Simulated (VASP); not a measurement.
Runs of VASP 6.6.1 on AlCu3. The structure is that of space group Fm-3m (No. 225), or close to it. The cells are those of the table. 

```tsv
cell	gap on the mesh (eV)	pressure (GPa)
a = 4.185 Å, angles 60.0°, 4 atoms	none	-13.6
a = 3.975 Å, angles 60.0°, 4 atoms	none	8.3
a = 4.083 Å, angles 60.0°, 4 atoms	none	(b)
a = 4.030 Å, angles 60.0°, 4 atoms	none	0.7
a = 3.862 Å, angles 60.0°, 4 atoms	none	29.6
a = 4.134 Å, angles 60.0°, 4 atoms	none	-10.0
a = 3.919 Å, angles 60.0°, 4 atoms	none	(a)
```

Alike in all rows: task single point; level LDA; potentials or basis VASP PAW LDA potentials, release 64 (Al, Cu); no spin polarisation; k mesh 14 × 14 × 14; cutoff (eV) 520; smearing gaussian 0.15 eV.

Question: Fill in the values left out.

Answer: (a) 17.8; (b) -5.1.

Caveats: the cell stands under tension (at least some runs); the cell stands under pressure (at least some runs).

A gap of «none» marks levels without a gap at the run's occupations.

Time and hardware: 7 timed runs behind this (LDA single point; inputs of 4 atoms) took 2.2 to 3 min of wall time each (median 2.8 min), on one MPI rank of AMD EPYC 7R13 (Zen 3). Launch command: `mpirun -np 1 vasp_std > vasp.out`. The hosts were shared with other jobs, which can slow a run.
